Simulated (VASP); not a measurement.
## Ni: single point with PBE

The system is Ni.

```xyz
2
Lattice="2.5151 0.0000 0.0000 -1.2576 2.1781 0.0000 0.0000 0.0000 4.1364" Properties=species:S:1:pos:R:3 pbc="T T T"
Ni    0.0000    1.4521    1.0341
Ni    1.2576    0.7260    3.1023
```

This cell differs from its parent crystal: volume scaled by 1.04.

```
Program             : VASP 6.6.1
Task                : single point
Functional          : PBE
Potentials or basis : VASP PAW PBE potentials, release 64 (Ni)
Cutoff              : 520 eV
k mesh              : 16 × 16 × 9
Occupations         : fermi-dirac, width 0.1 eV
Spin                : no spin polarisation
```

- Pressure: -6.9 GPa
- Band gap on the k mesh: zero (band 10 reaches 8.74 eV, above the bottom of band 11 at 8.28 eV)

Stress tensor (GPa, compression positive):
```
-6.86  0.00  0.00
 0.00 -6.86  0.00
 0.00  0.00 -7.02
```

Levels at points of the mesh, in eV from the Fermi level:
```tsv
k point	band 6	band 7	band 8	band 9	band 10	band 11	band 12	band 13	band 14	band 15
(0.00, 0.00, 0.00)	-1.46	-1.46	-1.06	-1.06	-0.17	-0.16	-0.16	5.66	22.39	24.04
(0.50, 0.00, 0.00)	-1.72	-1.43	-0.04	0.00	0.07	1.51	3.26	9.27	9.74	12.30
```

It took 21 s on 1 thread of Intel(R) Xeon(R) 6975P-C (Granite Rapids) (shared host), peak memory 0.17 GiB.

Caveat: the run has no spin polarisation. Spin polarisation is off, so any magnetic state and its effect on volume and gap are missing.
